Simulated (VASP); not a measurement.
# CsNdBr4 (P4/mmm) in VASP: further runs

The runs below take CsNdBr4 through single point, with PBE.

Program: VASP 6.6.1. These are calculated values, not measurements. Logs are shortened: lines on timing, memory, paths and dates and some standing lists are left out, and cuts for length are marked.

### Step 1. The cell of the first run

It takes space group P4/mmm (No. 123, tetragonal). Conventional cell: a = 4.808 Å, b = 4.808 Å, c = 8.339 Å, α = 90.00°, β = 90.00°, γ = 90.00°. Within 3.1 Å of Cs (site symmetry 4/mmm) lie 6 Br at 2.35 to 2.40 Å. Nd (site symmetry 4/mmm) has 16 Br at 3.86 to 4.81 Å and 4 Nd at 4.81 Å within 5.1 Å. Br (site symmetry 4mm) has 1 Cs at 2.35 Å within 3.1 Å. Br (site symmetry mmm) has 2 Cs at 2.40 Å within 3.2 Å.

The cell was built from a structure type or drawn by symmetry, and may not be a known phase.

### Step 2. Single point, PBE

INCAR reads:

```
SYSTEM = CsNdBr4
ALGO = Normal
EDIFF = 1E-6
ENCUT = 500
GGA = PE
GGA_COMPAT = .False.
ISIF = 2
ISMEAR = 0
LASPH = .True.
LCHARG = .False.
LMAXMIX = 6
LREAL = .False.
LWAVE = .False.
NBANDS = 33
NELM = 200
PREC = Accurate
SIGMA = 0.1
```

KPOINTS reads:

```
k-points
0
Gamma
  4 4 2
  0 0 0
```

POSCAR reads:

```
CsNdBr4
1.0
    4.8082275800      0.0000000000      0.0000000000
    0.0000000000      4.8082275800      0.0000000000
    0.0000000000      0.0000000000      8.3385487300
Cs Nd Br
1 1 4
Direct
    0.0000000000      0.0000000000      0.0000000000
    0.5000000000      0.5000000000      0.5000000000
    0.0000000000      0.0000000000      0.7185918700
    0.0000000000      0.0000000000      0.2814081300
    0.5000000000      0.0000000000      0.0000000000
    0.0000000000      0.5000000000      0.0000000000
```

Potentials or basis: VASP PAW PBE potentials, release 64 (Cs_sv, Nd_3, Br), 4f in core.

Launch:

```bash
$ cat potpaw_PBE.64/Cs_sv/POTCAR potpaw_PBE.64/Nd_3/POTCAR potpaw_PBE.64/Br/POTCAR > POTCAR
$ mpirun -np 1 vasp_std > vasp.out
```

OUTCAR:

```text
SYSTEM = CsNdBr4
   EDIFF = 1E-6
   ENCUT = 500
   GGA = PE
   ISIF = 2
   ISMEAR = 0
   LASPH = .True.
   LREAL = .False.
   NELM = 200
   PREC = Accurate

 ion  position               nearest neighbor table
   1  0.000  0.000  0.000-   3 2.35   4 2.35   5 2.40   6 2.40   6 2.40   5 2.40
   2  0.500  0.500  0.500-
   3  0.000  0.000  0.719-   1 2.35
   4  0.000  0.000  0.281-   1 2.35
   5  0.500  0.000  0.000-   1 2.40   1 2.40
   6  0.000  0.500  0.000-   1 2.40   1 2.40

  LATTYP: Found a simple tetragonal cell.
 ALAT       =     4.8082275800
 C/A-ratio  =     1.7342250530

  Lattice vectors:

 A1 = (   4.8082275800,   0.0000000000,   0.0000000000)
 A2 = (   0.0000000000,   4.8082275800,   0.0000000000)
 A3 = (   0.0000000000,   0.0000000000,   8.3385487300)

Analysis of symmetry for initial positions (statically):
=====================================================================
 Subroutine PRICEL returns:
 Original cell was already a primitive cell.

 Routine SETGRP: Setting up the symmetry group for a
 simple tetragonal supercell.

 Subroutine GETGRP returns: Found 16 space group operations
 (whereof 16 operations were pure point group operations)
 out of a pool of 16 trial point group operations.

The static configuration has the point symmetry D_4h.

Analysis of symmetry for dynamics (positions and initial velocities):
=====================================================================
 Subroutine PRICEL returns:
 Original cell was already a primitive cell.

 Routine SETGRP: Setting up the symmetry group for a
 simple tetragonal supercell.

 Subroutine GETGRP returns: Found 16 space group operations
 (whereof 16 operations were pure point group operations)
 out of a pool of 16 trial point group operations.

The dynamic configuration has the point symmetry D_4h.

 Subroutine INISYM returns: Found 16 space group operations
 (whereof 16 operations are pure point group operations),
 and found     1 'primitive' translations

----------------------------------------------------------------------------------------

                                     Primitive cell

  volume of cell :     192.7793

  direct lattice vectors                    reciprocal lattice vectors
     4.808227580  0.000000000  0.000000000     0.207976845  0.000000000  0.000000000
[... 82 lines left out ...]
   LREAL  =      F    real-space projection
   EDIFFG = 0.1E-04   stopping-criterion for IOM
   NSW    =      0    number of steps for IOM
   IBRION =     -1    ionic relax: 0-MD 1-quasi-New 2-CG
   NFREE  =      0    steps in history (QN), initial steepest desc. (CG)
   ISIF   =      2    stress and relaxation
   ISYM   =      2    0-nonsym 1-usesym 2-fastsym
   POTIM  = 0.5000    time-step for ionic-motion
   TEBEG  =    0.0;   TEEND  =   0.0 temperature during run
   PSTRESS=    0.0 pullay stress
   NELECT =      48.0000    total number of electrons
   NUPDOWN=      -1.0000    fix difference up-down
   EMIN   =  10.00;   EMAX   =-10.00  energy-range for DOS
   EFERMI =   0.00;   METHOD = LEGACY
   ISMEAR =     0;   SIGMA  =   0.10  broadening in eV -4-tet -1-fermi 0-gaus
   EFERMI_NEDOS =   21; number of points for ismear=-14 and -15
   IALGO  =     38    algorithm
   IMIX   =      4    mixing-type and parameters
     AMIX     =   0.40;   BMIX     =  1.00
     AMIX_MAG =   1.60;   BMIX_MAG =  1.00
  volume/ion in A,a.u.               =      32.13       216.82
  Fermi-wavevector in a.u.,A,eV,Ry     =   1.029916  1.946259 14.432062  1.060727
  Thomas-Fermi vector in A             =   2.163988
   LORBIT       =      0    0 simple, 1 ext, 2 COOP (PROOUT), +10 PAW based schemes
   GGA     = PE    functional components
   LHFCALC =     F    Hartree Fock is set to
   AEXX    =    0.0000 exact exchange contribution
   IVDW    =     0    specifies the selected vdW correction
   LEPSILON=     F    determine dielectric tensor
   LRPA    =     F    only Hartree local field effects (RPA)
 non-spin polarized calculation
 Gauss-broadening in eV      SIGMA  =   0.10
  energy-cutoff  :      500.00
  volume of cell :      192.78
 maximum number of plane-waves:      4944
 NGX is ok and might be reduce to    36
   NGX = 17   NGY = 17   NGZ = 31

 number of electron      47.9999996 magnetization

 Free energy of the ion-electron system (eV)
  ---------------------------------------------------
  ext. energy  EPLUGINS =         0.00000000
  ---------------------------------------------------
  free energy    TOTEN  =        -0.65167522 eV

  energy without entropy =       -0.60653977  energy(sigma->0) =       -0.62910750

 E-fermi :   3.8399     XC(G=0):  -8.5423

 val. band max:        3.7770067571   @ k =   0.2500   0.2500   0.0000
 cond. band min:       3.8446142687   @ k =   0.2500   0.0000   0.0000
 fundamental gap:      0.0676075117
 Fermi energy:         3.8399150127

 k-point     1 :       0.0000    0.0000    0.0000
  band No.  band energies     occupation
      1     -36.6748      2.00000
      2     -20.6209      2.00000
      3     -17.8436      2.00000
      4     -17.5771      2.00000
      5     -17.5771      2.00000
      6     -14.0321      2.00000
[... 421 lines left out ...]
     32       6.4370      0.00000
     33       7.2125      0.00000

------------------------ aborting loop because EDIFF is reached ----------------------------------------

  FORCE on cell =-STRESS in cart. coord.  units (eV):
  Direction    XX          YY          ZZ          XY          YZ          ZX
  --------------------------------------------------------------------------------------
  -------------------------------------------------------------------------------------
  Total       34.4915749     34.4915749     45.8802543      0.0000000      0.0000000      0.0000000
  in kB      286.6573659    286.6573659    381.3079827      0.0000000      0.0000000      0.0000000
  external PRESSURE =     318.2075715 kB  Pullay stress =       0.0000000 kB

 VOLUME and BASIS-vectors are now :
 -----------------------------------------------------------------------------
  energy-cutoff  :      500.00
  volume of cell :      192.78
      direct lattice vectors                 reciprocal lattice vectors
     4.808227580  0.000000000  0.000000000     0.207976845  0.000000000  0.000000000
     0.000000000  4.808227580  0.000000000     0.000000000  0.207976845  0.000000000
     0.000000000  0.000000000  8.338548730     0.000000000  0.000000000  0.119924945

 POSITION                                       TOTAL-FORCE (eV/Angst)
 -----------------------------------------------------------------------------------
      0.00000      0.00000      0.00000         0.000000      0.000000     -0.000000
      2.40411      2.40411      4.16927         0.000000      0.000000     -0.000000
      0.00000      0.00000      5.99201        -0.000000      0.000000    -10.024991
      0.00000      0.00000      2.34654         0.000000      0.000000     10.024991
      2.40411      0.00000      0.00000         0.000000      0.000000     -0.000000
      0.00000      2.40411      0.00000         0.000000      0.000000     -0.000000
 -----------------------------------------------------------------------------------
    total drift:                                0.000000      0.000000     -0.000000

  FREE ENERGIE OF THE ION-ELECTRON SYSTEM (eV)
  ---------------------------------------------------
  free  energy   TOTEN  =        -0.6516752242 eV

  energy  without entropy=       -0.6065397725  energy(sigma->0) =       -0.62910750
```

stdout:

```text
POSCAR found type information on POSCAR CsNdBr
 POSCAR found :  3 types and       6 ions
 scaLAPACK will be used
 LDA part: xc-table for (Slater+PW92), standard interpolation
 POSCAR, INCAR and KPOINTS ok, starting setup
 FFT: planning ... GRIDC
 FFT: planning ... GRID_SOFT
 FFT: planning ... GRID
 WAVECAR not read
 entering main loop
```

Run time: 41 s. Hardware: 1 thread of Intel Xeon 6975P-C (Granite Rapids), shared host; peak memory 0.3 GiB.

Results:

| Item | Value |
| --- | --- |
| Free energy | -0.6517 eV |
| Pressure | 31.8 GPa |
| Largest force | 10.025 eV/Å |
| Band gap on the k mesh | zero (bands 24 and 25 overlap by 0.25 eV) |

Forces in eV/Å, atoms in the order of the input:
```
Cs    0.000   0.000   0.000
Nd    0.000   0.000   0.000
Br    0.000   0.000 -10.025
Br    0.000   0.000  10.025
Br    0.000   0.000   0.000
Br    0.000   0.000   0.000
```

Stress tensor (GPa, compression positive):
```
28.67  0.00  0.00
 0.00 28.67  0.00
 0.00  0.00 38.13
```

Caveat: the k points lie up to 0.38 Å⁻¹ apart; spin-orbit coupling is left out, which moves the levels of the heavy elements; the 4f electrons are frozen in the core, so they carry no moment and show no levels; the run has no spin polarisation; forces of over 1 eV/Å act on the atoms, so gaps and moduli don't describe the material at rest.

### Step 3. Single point, PBE

This run uses another cell than the first one, of 55.92 Å³/atom.

INCAR reads:

```
SYSTEM = CsNdBr4
PREC = Accurate
ENCUT = 500
EDIFF = 1E-6
ISMEAR = 0
SIGMA = 0.1
LREAL = .FALSE.
LASPH = .TRUE.
NELM = 200
ALGO = Normal
ISIF = 2
LWAVE = .FALSE.
LCHARG = .TRUE.
GGA = PE
LELF = .TRUE.
LVHAR = .TRUE.
NBANDS = 33
GGA_COMPAT = .FALSE.
LMAXMIX = 6
```

KPOINTS reads:

```
Automatic mesh
0
G
  4 4 2
  0 0 0
```

POSCAR reads:

```
CsNdBr4
1.0
    5.6566187912      0.0000000000      0.0000000000
    0.0000000000      5.6566187912      0.0000000000
    0.0000000000      0.0000000000     10.4853049068
Cs Nd Br
1 1 4
Direct
    0.0000000000      0.0000000000      0.0000000000
    0.5000000000      0.5000000000      0.5000000000
    0.0000000000      0.0000000000      0.6604344620
    0.0000000000      0.0000000000      0.3395655380
    0.5000000000      0.0000000000      0.0000000000
    0.0000000000      0.5000000000      0.0000000000
```

Potentials or basis: VASP PAW PBE potentials, release 64 (Cs_sv, Nd_3, Br), 4f in core.

Launch:

```bash
$ cat potpaw_PBE.64/Cs_sv/POTCAR potpaw_PBE.64/Nd_3/POTCAR potpaw_PBE.64/Br/POTCAR > POTCAR
$ mpirun -np 1 vasp_std > vasp.out
```

OUTCAR:

```text
SYSTEM = CsNdBr4
   PREC = Accurate
   ENCUT = 500
   EDIFF = 1E-6
   ISMEAR = 0
   LREAL = .FALSE.
   LASPH = .TRUE.
   NELM = 200
   ISIF = 2
   GGA = PE

 ion  position               nearest neighbor table
   1  0.000  0.000  0.000-   5 2.83   6 2.83   6 2.83   5 2.83
   2  0.500  0.500  0.500-
   3  0.000  0.000  0.660-
   4  0.000  0.000  0.340-
   5  0.500  0.000  0.000-   1 2.83   1 2.83
   6  0.000  0.500  0.000-   1 2.83   1 2.83

  LATTYP: Found a simple tetragonal cell.
 ALAT       =     5.6566187912
 C/A-ratio  =     1.8536347054

  Lattice vectors:

 A1 = (   5.6566187912,   0.0000000000,   0.0000000000)
 A2 = (   0.0000000000,   5.6566187912,   0.0000000000)
 A3 = (   0.0000000000,   0.0000000000,  10.4853049068)

Analysis of symmetry for initial positions (statically):
=====================================================================
 Subroutine PRICEL returns:
 Original cell was already a primitive cell.

 Routine SETGRP: Setting up the symmetry group for a
 simple tetragonal supercell.

 Subroutine GETGRP returns: Found 16 space group operations
 (whereof 16 operations were pure point group operations)
 out of a pool of 16 trial point group operations.

The static configuration has the point symmetry D_4h.

Analysis of symmetry for dynamics (positions and initial velocities):
=====================================================================
 Subroutine PRICEL returns:
 Original cell was already a primitive cell.

 Routine SETGRP: Setting up the symmetry group for a
 simple tetragonal supercell.

 Subroutine GETGRP returns: Found 16 space group operations
[... 114 lines left out ...]
   EFERMI_NEDOS =   21; number of points for ismear=-14 and -15
   IALGO  =     38    algorithm
   IMIX   =      4    mixing-type and parameters
     AMIX     =   0.40;   BMIX     =  1.00
     AMIX_MAG =   1.60;   BMIX_MAG =  1.00
  volume/ion in A,a.u.               =      55.92       377.35
  Fermi-wavevector in a.u.,A,eV,Ry     =   0.856230  1.618039  9.974829  0.733129
  Thomas-Fermi vector in A             =   1.973100
   LORBIT       =      0    0 simple, 1 ext, 2 COOP (PROOUT), +10 PAW based schemes
   GGA     = PE    functional components
   LHFCALC =     F    Hartree Fock is set to
   AEXX    =    0.0000 exact exchange contribution
   IVDW    =     0    specifies the selected vdW correction
   LEPSILON=     F    determine dielectric tensor
   LRPA    =     F    only Hartree local field effects (RPA)
 non-spin polarized calculation
 Gauss-broadening in eV      SIGMA  =   0.10
  energy-cutoff  :      500.00
  volume of cell :      335.50
 maximum number of plane-waves:      8590
 NGX is ok and might be reduce to    42
   NGX = 21   NGY = 21   NGZ = 39

 number of electron      47.9999993 magnetization

 Free energy of the ion-electron system (eV)
  ---------------------------------------------------
  ext. energy  EPLUGINS =         0.00000000
  ---------------------------------------------------
  free energy    TOTEN  =       -12.44378079 eV

  energy without entropy =      -12.39415308  energy(sigma->0) =      -12.41896693

 E-fermi :  -0.7201     XC(G=0):  -6.3262

 val. band max:       -0.7758457865   @ k =   0.0000   0.0000   0.5000
 cond. band min:      -0.7157034428   @ k =   0.5000   0.0000   0.0000
 fundamental gap:      0.0601423438
 Fermi energy:        -0.7200734736

 k-point     1 :       0.0000    0.0000    0.0000
  band No.  band energies     occupation
      1     -41.9917      2.00000
      2     -23.0305      2.00000
      3     -22.8744      2.00000
      4     -22.8744      2.00000
      5     -21.0937      2.00000
      6     -14.5731      2.00000
[... 421 lines left out ...]
     32       2.8579      0.00000
     33       3.1332      0.00000

------------------------ aborting loop because EDIFF is reached ----------------------------------------

  FORCE on cell =-STRESS in cart. coord.  units (eV):
  Direction    XX          YY          ZZ          XY          YZ          ZX
  --------------------------------------------------------------------------------------
  -------------------------------------------------------------------------------------
  Total        0.9739807      0.9739807      0.7431043      0.0000000     -0.0000000     -0.0000000
  in kB        4.6512109      4.6512109      3.5486686      0.0000000     -0.0000000     -0.0000000
  external PRESSURE =       4.2836968 kB  Pullay stress =       0.0000000 kB

 VOLUME and BASIS-vectors are now :
 -----------------------------------------------------------------------------
  energy-cutoff  :      500.00
  volume of cell :      335.50
      direct lattice vectors                 reciprocal lattice vectors
     5.656618791  0.000000000  0.000000000     0.176784054  0.000000000  0.000000000
     0.000000000  5.656618791  0.000000000     0.000000000  0.176784054  0.000000000
     0.000000000  0.000000000 10.485304907     0.000000000  0.000000000  0.095371571

 POSITION                                       TOTAL-FORCE (eV/Angst)
 -----------------------------------------------------------------------------------
      0.00000      0.00000      0.00000        -0.000000      0.000000      0.000000
      2.82831      2.82831      5.24265        -0.000000      0.000000      0.000000
      0.00000      0.00000      6.92486         0.000000     -0.000000     -0.010111
      0.00000      0.00000      3.56045        -0.000000     -0.000000      0.010111
      2.82831      0.00000      0.00000        -0.000000      0.000000      0.000000
      0.00000      2.82831      0.00000        -0.000000      0.000000      0.000000
 -----------------------------------------------------------------------------------
    total drift:                               -0.000000      0.000000     -0.000000

  FREE ENERGIE OF THE ION-ELECTRON SYSTEM (eV)
  ---------------------------------------------------
  free  energy   TOTEN  =       -12.4437807865 eV

  energy  without entropy=      -12.3941530770  energy(sigma->0) =      -12.41896693
```

OSZICAR:

```text
N       E                     dE             d eps       ncg     rms          rms(c)
DAV:   1     0.365879723602E+03    0.36588E+03   -0.18338E+04   800   0.114E+03
DAV:   2     0.251112294670E+02   -0.34077E+03   -0.32577E+03  1089   0.228E+02
DAV:   3    -0.178635125101E+02   -0.42975E+02   -0.42409E+02  1221   0.798E+01
DAV:   4    -0.189257530963E+02   -0.10622E+01   -0.10595E+01  1021   0.133E+01
[... 22 lines left out ...]
DAV:  27    -0.124437955106E+02    0.28460E-05   -0.13526E-05   828   0.108E-02    0.796E-03
DAV:  28    -0.124437937159E+02    0.17946E-05   -0.44528E-07   529   0.236E-03    0.763E-03
DAV:  29    -0.124437837930E+02    0.99229E-05   -0.74675E-06   841   0.104E-02    0.592E-03
DAV:  30    -0.124437814950E+02    0.22980E-05   -0.33709E-06   859   0.605E-03    0.741E-03
DAV:  31    -0.124437807865E+02    0.70856E-06   -0.12715E-06   633   0.429E-03
   1 F= -.12443781E+02 E0= -.12418967E+02  d E =-.496277E-01
```

stdout:

```text
POSCAR found type information on POSCAR CsNdBr
 POSCAR found :  3 types and       6 ions
 scaLAPACK will be used
 LDA part: xc-table for (Slater+PW92), standard interpolation
 POSCAR, INCAR and KPOINTS ok, starting setup
 FFT: planning ... GRIDC
 FFT: planning ... GRID_SOFT
 FFT: planning ... GRID
 WAVECAR not read
 entering main loop
```

Wall time 3.1 min (1 thread of Intel Xeon 6975P-C (Granite Rapids), shared host); peak memory 0.45 GiB.

Results:

| Quantity | Value |
| --- | --- |
| Free energy | -12.4438 eV |
| Pressure | 0.4 GPa |
| Largest force | 0.010 eV/Å |

Forces in eV/Å, atoms in the order of the input:
```
Cs   0.000  0.000  0.000
Nd   0.000  0.000  0.000
Br   0.000  0.000 -0.010
Br   0.000  0.000  0.010
Br   0.000  0.000  0.000
Br   0.000  0.000  0.000
```

Caveat: spin-orbit coupling is left out, which moves the levels of the heavy elements; the 4f electrons are frozen in the core, so they carry no moment and show no levels; the run has no spin polarisation. Spin polarisation is off, so any magnetic state and its effect on volume and gap are missing.
